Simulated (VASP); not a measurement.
# GeF2 (P-3m1) in VASP: a series of runs, part 2 of 2

VASP 6.6.1.

### 3 Relaxation of cell and atoms, LDA

This run uses another cell than the first one, of 10.69 Å³/atom.

Input file INCAR:

```
SYSTEM = GeF2
ALGO = Normal
EDIFF = 1E-7
EDIFFG = -0.02
ENCUT = 600
GGA = CA
GGA_COMPAT = .FALSE.
IBRION = 2
ISIF = 3
ISMEAR = -1
LASPH = .TRUE.
LCHARG = .FALSE.
LREAL = .FALSE.
LWAVE = .FALSE.
NELM = 120
NELMIN = 4
NSW = 60
PREC = Accurate
SIGMA = 0.02
```

Input file KPOINTS:

```
k-points
0
G
  7 7 4
  0 0 0
```

Input file POSCAR:

```
GeF2
1.0
    2.8500000000      0.0000000000      0.0000000000
   -1.4250000000      2.4681724008      0.0000000000
    0.0000000000      0.0000000000      4.5600000000
Ge F
1 2
Direct
    0.0000000000      0.0000000000      0.0000000000
    0.3333333333      0.6666666667      0.2500000000
    0.6666666667      0.3333333333      0.7500000000
```

Potentials or basis: VASP PAW LDA potentials, release 64 (Ge_d, F).

On the command line:

```
$ cat potpaw_LDA.64/Ge_d/POTCAR potpaw_LDA.64/F/POTCAR > POTCAR
$ mpirun -np 1 vasp_std > vasp.out
```

OUTCAR:

```text
SYSTEM = GeF2
   EDIFF = 1E-7
   EDIFFG = -0.02
   ENCUT = 600
   GGA = CA
   IBRION = 2
   ISIF = 3
   ISMEAR = -1
   LASPH = .TRUE.
   LREAL = .FALSE.
   NELM = 120
   NELMIN = 4
   NSW = 60
   PREC = Accurate

 ion  position               nearest neighbor table
   1  0.000  0.000  0.000-   2 2.00   3 2.00   3 2.00   2 2.00   3 2.00   2 2.00
   2  0.333  0.667  0.250-   1 2.00   1 2.00   1 2.00
   3  0.667  0.333  0.750-   1 2.00   1 2.00   1 2.00

  LATTYP: Found a hexagonal cell.
 ALAT       =     2.8500000000
 C/A-ratio  =     1.6000000000

  Lattice vectors:

 A1 = (   2.8500000000,   0.0000000000,   0.0000000000)
 A2 = (  -1.4250000000,   2.4681724008,   0.0000000000)
 A3 = (   0.0000000000,   0.0000000000,   4.5600000000)

Analysis of symmetry for initial positions (statically):
=====================================================================
 Subroutine PRICEL returns:
 Original cell was already a primitive cell.

 Routine SETGRP: Setting up the symmetry group for a
 hexagonal supercell.

 Subroutine GETGRP returns: Found 12 space group operations
 (whereof 12 operations were pure point group operations)
 out of a pool of 24 trial point group operations.

The static configuration has the point symmetry D_3d.

Analysis of symmetry for dynamics (positions and initial velocities):
=====================================================================
 Subroutine PRICEL returns:
 Original cell was already a primitive cell.

 Routine SETGRP: Setting up the symmetry group for a
 hexagonal supercell.

 Subroutine GETGRP returns: Found 12 space group operations
 (whereof 12 operations were pure point group operations)
 out of a pool of 24 trial point group operations.

The dynamic configuration has the point symmetry D_3d.

 Subroutine INISYM returns: Found 12 space group operations
 (whereof 12 operations are pure point group operations),
 and found     1 'primitive' translations

----------------------------------------------------------------------------------------

                                     Primitive cell

  volume of cell :      32.0764

  direct lattice vectors                    reciprocal lattice vectors
     2.850000000  0.000000000  0.000000000     0.350877193  0.202579042  0.000000000
    -1.425000000  2.468172401  0.000000000     0.000000000  0.405158084  0.000000000
     0.000000000  0.000000000  4.560000000     0.000000000  0.000000000  0.219298246

  length of vectors
     2.850000000  2.850000000  4.560000000     0.405158084  0.405158084  0.219298246

  position of ions in fractional coordinates (direct lattice)
     0.000000000  0.000000000  0.000000000
     0.333333333  0.666666667  0.250000000
     0.666666667  0.333333333  0.750000000

  ion indices of the primitive-cell ions
   primitive index   ion index
                 1           1
                 2           2
                 3           3

----------------------------------------------------------------------------------------

 KPOINTS: k-points

Automatic generation of k-mesh.
 Grid dimensions read from file:
 generate k-points for:    7    7    4

 Generating k-lattice:

  Cartesian coordinates                     Fractional coordinates (reciprocal lattice)
     0.050125313  0.028939863  0.000000000     0.142857143  0.000000000  0.000000000
     0.000000000  0.057879726  0.000000000     0.000000000  0.142857143  0.000000000
     0.000000000  0.000000000  0.054824561     0.000000000  0.000000000  0.250000000

  Length of vectors
     0.057879726  0.057879726  0.054824561

  Shift w.r.t. Gamma in fractional coordinates (k-lattice)
     0.000000000  0.000000000  0.000000000

 Subroutine IBZKPT returns following result:
 ===========================================

 Found     28 irreducible k-points:

 Following reciprocal coordinates:
            Coordinates               Weight
  0.000000  0.000000  0.000000      1.000000
  0.142857  0.000000  0.000000      6.000000
  0.285714  0.000000  0.000000      6.000000
  0.428571  0.000000  0.000000      6.000000
  0.142857  0.142857  0.000000      6.000000
  0.285714  0.142857  0.000000     12.000000
[... 16 lines left out ...]
  0.285714  0.000000  0.500000      6.000000
  0.428571  0.000000  0.500000      6.000000
 [... further k-points ...]
   k-points           NKPTS =     28   k-points in BZ     NKDIM =     28   number of bands    NBANDS=     18
   number of dos      NEDOS =    301   number of ions     NIONS =      3
   total plane-waves  NPLWV =  20736
   dimension x,y,z NGX =    24 NGY =   24 NGZ =   36
   dimension x,y,z NGXF=    48 NGYF=   48 NGZF=   72
   ions per type =               1   2
   NGX,Y,Z   is equivalent  to a cutoff of  14.00, 14.00, 13.12 a.u.
   NGXF,Y,Z  is equivalent  to a cutoff of  28.00, 28.00, 26.25 a.u.
 SYSTEM =  GeF2
   PREC   = accura    normal or accurate (medium, high low for compatibility)
   ISTART =      0    job   : 0-new  1-cont  2-samecut
   ICHARG =      2    charge: 1-file 2-atom 10-const
   ISPIN  =      1    spin polarized calculation?
   LNONCOLLINEAR =      F non collinear calculations
   LSORBIT =      F    spin-orbit coupling
   LASPH  =      T    aspherical Exc in radial PAW
   ENCUT  =  600.0 eV  44.10 Ry    6.64 a.u.   5.69  5.69  9.11*2*pi/ulx,y,z
   NELM   =    120;   NELMIN=  4; NELMDL= -5     # of ELM steps
   EDIFF  = 0.1E-06   stopping-criterion for ELM
   LREAL  =      F    real-space projection
   EDIFFG = -.2E-01   stopping-criterion for IOM
   NSW    =     60    number of steps for IOM
   IBRION =      2    ionic relax: 0-MD 1-quasi-New 2-CG
   NFREE  =      1    steps in history (QN), initial steepest desc. (CG)
   ISIF   =      3    stress and relaxation
   ISYM   =      2    0-nonsym 1-usesym 2-fastsym
   POTIM  = 0.5000    time-step for ionic-motion
   TEBEG  =    0.0;   TEEND  =   0.0 temperature during run
   PSTRESS=    0.0 pullay stress
   NELECT =      28.0000    total number of electrons
   NUPDOWN=      -1.0000    fix difference up-down
   EMIN   =  10.00;   EMAX   =-10.00  energy-range for DOS
   EFERMI =   0.00;   METHOD = LEGACY
   ISMEAR =    -1;   SIGMA  =   0.02  broadening in eV -4-tet -1-fermi 0-gaus
   EFERMI_NEDOS =   21; number of points for ismear=-14 and -15
   IALGO  =     38    algorithm
   IMIX   =      4    mixing-type and parameters
     AMIX     =   0.40;   BMIX     =  1.00
     AMIX_MAG =   1.60;   BMIX_MAG =  1.00
  volume/ion in A,a.u.               =      10.69        72.15
  Fermi-wavevector in a.u.,A,eV,Ry     =   1.564585  2.956637 33.306050  2.447926
  Thomas-Fermi vector in A             =   2.667187
   LORBIT       =      0    0 simple, 1 ext, 2 COOP (PROOUT), +10 PAW based schemes
   GGA     = CA    functional components
   LHFCALC =     F    Hartree Fock is set to
   AEXX    =    0.0000 exact exchange contribution
   IVDW    =     0    specifies the selected vdW correction
   LEPSILON=     F    determine dielectric tensor
   LRPA    =     F    only Hartree local field effects (RPA)
 conjugate gradient relaxation of ions
 non-spin polarized calculation
  energy-cutoff  :      600.00
  volume of cell :       32.08
 maximum number of plane-waves:      1087
 NGX is ok and might be reduce to    24

--------------------------------------- Ionic step        1  -------------------------------------------

 number of electron      28.0000000 magnetization

 Free energy of the ion-electron system (eV)
  ---------------------------------------------------
  ext. energy  EPLUGINS =         0.00000000
  ---------------------------------------------------
  free energy    TOTEN  =       -12.99299867 eV

  energy without entropy =      -12.99299867  energy(sigma->0) =      -12.99299867

 E-fermi :   6.6583     XC(G=0): -11.7855

 val. band max:        6.1781104431   @ k =   0.2857   0.2857   0.5000
 cond. band min:       7.4454220681   @ k =   0.0000   0.0000   0.5000
 fundamental gap:      1.2673116251
 Fermi energy:         6.6583136150
[... 1121 lines left out ...]
  FREE ENERGIE OF THE ION-ELECTRON SYSTEM (eV)
  ---------------------------------------------------
  free  energy   TOTEN  =       -14.8049158051 eV

  energy  without entropy=      -14.8049158051  energy(sigma->0) =      -14.80491581

[... ionic steps 4 to 19 ...]

--------------------------------------- Ionic step       20  -------------------------------------------

 number of electron      27.9999999 magnetization

------------------------ aborting loop because EDIFF is reached ----------------------------------------
[... 69 lines left out ...]
--------------------------------------- Ionic step       22  -------------------------------------------

 number of electron      27.9999999 magnetization

 Free energy of the ion-electron system (eV)
  ---------------------------------------------------
  ext. energy  EPLUGINS =         0.00000000
  ---------------------------------------------------
  free energy    TOTEN  =       -15.19929611 eV

  energy without entropy =      -15.19929611  energy(sigma->0) =      -15.19929611

 E-fermi :   2.5370     XC(G=0): -10.7126

 val. band max:        2.0629482926   @ k =   0.2857   0.2857   0.5000
 cond. band min:       3.8393538696   @ k =   0.0000   0.0000   0.5000
 fundamental gap:      1.7764055771
 Fermi energy:         2.5370181421
[... 534 lines left out ...]
  FREE ENERGIE OF THE ION-ELECTRON SYSTEM (eV)
  ---------------------------------------------------
  free  energy   TOTEN  =       -15.1992961126 eV

  energy  without entropy=      -15.1992961126  energy(sigma->0) =      -15.19929611

 reached required accuracy - stopping structural energy minimisation
```

OSZICAR:

```text
N       E                     dE             d eps       ncg     rms          rms(c)
DAV:   1     0.292401673806E+03    0.29240E+03   -0.17150E+04  1124   0.424E+03
DAV:   2     0.168866045178E+02   -0.27552E+03   -0.26326E+03  1132   0.726E+02
DAV:   3    -0.132037355269E+02   -0.30090E+02   -0.29856E+02  1148   0.176E+02
DAV:   4    -0.140804581629E+02   -0.87672E+00   -0.87251E+00  1238   0.310E+01
[... 222 lines left out ...]
DAV:   2    -0.151994503802E+02    0.63485E-03   -0.21898E-03  1130   0.524E-01    0.744E-02
DAV:   3    -0.151993321129E+02    0.11827E-03   -0.13003E-04  1158   0.299E-01    0.366E-02
DAV:   4    -0.151992964204E+02    0.35693E-04   -0.66561E-05  1406   0.178E-01    0.581E-03
DAV:   5    -0.151992961882E+02    0.23220E-06   -0.12791E-05  1452   0.694E-02    0.304E-03
DAV:   6    -0.151992961126E+02    0.75567E-07   -0.98137E-07  1192   0.128E-02
  22 F= -.15199296E+02 E0= -.15199296E+02  d E =-.703977E-04
```

CONTCAR:

```text
GeF2
   1.00000000000000
     3.4524903174062707   -0.0000000000000000    0.0000000000000000
    -1.7262451587031353    2.9899443212177710    0.0000000000000000
    -0.0000000000000000    0.0000000000000000    3.9118016042131947
  Ge              F
     1     2
Direct
     0.0000000000000000    0.0000000000000000    0.0000000000000000
     0.3333333332999970    0.6666666667000030    0.2507465397375985
     0.6666666667000030    0.3333333332999970    0.7492534602624015

  0.00000000E+00  0.00000000E+00  0.00000000E+00
  0.00000000E+00  0.00000000E+00  0.00000000E+00
  0.00000000E+00  0.00000000E+00  0.00000000E+00
```

Wall time 6.5 min (1 thread of Intel Xeon 8259CL, shared host); peak memory 0.15 GiB.

Results:

```
Free energy                           : -15.1993 eV
Relaxed volume                        : 13.46 Å³/atom
Relaxed cell                          : a = 3.452 Å, b = 3.452 Å, c = 3.912 Å, α = 90.00°, β = 90.00°, γ = 120.00°
Space group after relaxing (to 0.1 Å) : P-3m1 (No. 164)
Energy gained by relaxing             : 735.4 meV/atom
Ionic steps                           : 22
Pressure after relaxing               : 0.0 GPa
Largest force after relaxing          : 0.006 eV/Å
Band gap on the k mesh                : 1.78 eV (least direct gap 3.03 eV)
```

Forces on the atoms (eV/Å):
```
Ge   0.000  0.000  0.000
F    0.000  0.000  0.006
F    0.000  0.000 -0.006
```

Step by step:
| step | energy change (eV) | largest force (eV/Å) | pressure (GPa) | volume (Å³) |
| --- | --- | --- | --- | --- |
| 1 | 0.0000 | 4.1410 | 62.53 | 32.08 |
| 2 | -0.4074 | 2.5521 | -20.75 | 55.55 |
| 3 | -1.8119 | 0.8642 | -0.75 | 42.07 |
| 4 | -1.8155 | 0.7752 | 0.23 | 41.72 |
| 5 | -1.8164 | 0.7174 | 0.85 | 41.51 |
| 6 | -1.9555 | 0.5878 | 0.43 | 42.29 |
| 7 | -2.1590 | 0.3769 | -3.99 | 44.26 |
| 8 | -2.1778 | 0.2582 | 3.99 | 41.39 |
| 9 | -2.1912 | 0.0015 | 0.61 | 42.50 |
| 10 | -2.1972 | 0.0223 | 0.17 | 42.44 |
| 11 | -2.2007 | 0.0466 | -0.42 | 42.36 |
| 12 | -2.2008 | 0.0498 | -0.55 | 42.35 |
| 13 | -2.2019 | 0.1068 | 0.32 | 41.81 |
| 14 | -2.2019 | 0.1088 | 0.34 | 41.79 |
| 15 | -2.2029 | 0.0994 | 0.23 | 41.63 |
| 16 | -2.2049 | 0.0704 | -0.11 | 41.13 |
| 17 | -2.2051 | 0.0557 | -0.28 | 40.89 |
| 18 | -2.2057 | 0.0574 | 0.14 | 40.60 |
| 19 | -2.2058 | 0.0582 | 0.44 | 40.41 |
| 20 | -2.2062 | 0.0227 | 0.19 | 40.35 |
| 21 | -2.2062 | 0.0083 | 0.12 | 40.32 |
| 22 | -2.2063 | 0.0062 | 0.02 | 40.38 |

Final structure:
```
Ge F
1.0
     3.45249    0.00000    0.00000
    -1.72625    2.98994    0.00000
     0.00000    0.00000    3.91180
Ge F
1 2
Direct
  0.00000 0.00000 0.00000
  0.33333 0.66667 0.25075
  0.66667 0.33333 0.74925
```

Levels at points of the mesh, in eV from the valence-band top:
```
           k point  band 10  band 11  band 12  band 13  band 14  band 15  band 16  band 17  band 18
(0.00, 0.00, 0.00)    -4.33    -4.00    -4.00    -3.18    -2.83     3.49     6.50     6.50    10.25
(0.00, 0.00, 0.50)    -4.20    -4.20    -4.05    -4.05    -1.25     1.78     6.42     6.42    13.48
```

Caveat: the volume moved by over 15 % at a fixed basis, so the end points are rough.
